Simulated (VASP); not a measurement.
**Pb: single point with LDA**

The system is Pb.

```
CELL_PARAMETERS angstrom
3.16270 0.00000 0.00000
0.00000 3.16270 0.00000
0.00000 0.00000 3.16270
ATOMIC_POSITIONS crystal
Pb 0.00000 0.00000 0.00000
```

This isn't the form of Pb at room conditions, which is fcc.

| Item | Value |
| --- | --- |
| Program | VASP 6.6.1 |
| Task | single point |
| Functional | LDA |
| Potentials or basis | VASP PAW LDA potentials, release 64 (Pb_d) |
| Cutoff | 500 eV |
| k mesh | 12 × 12 × 12 |
| Occupations | fermi-dirac, width 0.05 eV |
| Spin | no spin polarisation |

| Quantity | Value |
| --- | --- |
| Pressure | -0.5 GPa |
| Band gap on the k mesh | zero (bands 7 and 8 overlap by 7.09 eV) |

Levels at points of the mesh, in eV from the Fermi level:
```
           k point  band 5  band 6  band 7  band 8  band 9  band 10
(0.00, 0.00, 0.00)  -16.60  -11.65    5.09    5.09    5.09     8.32
(0.50, 0.00, 0.00)  -16.58   -8.99   -4.28    7.58    7.58    10.88
(0.50, 0.50, 0.00)  -16.38   -6.42   -2.00   -2.00    3.53    10.38
(0.50, 0.50, 0.50)  -16.37   -3.76    0.20    0.20    0.20     6.58
```

Run time: 11 s on 1 thread of Intel Xeon 8481C, on a shared host, peak memory 0.15 GiB.

Caveat: spin-orbit coupling is left out, which moves the levels of the heavy elements.
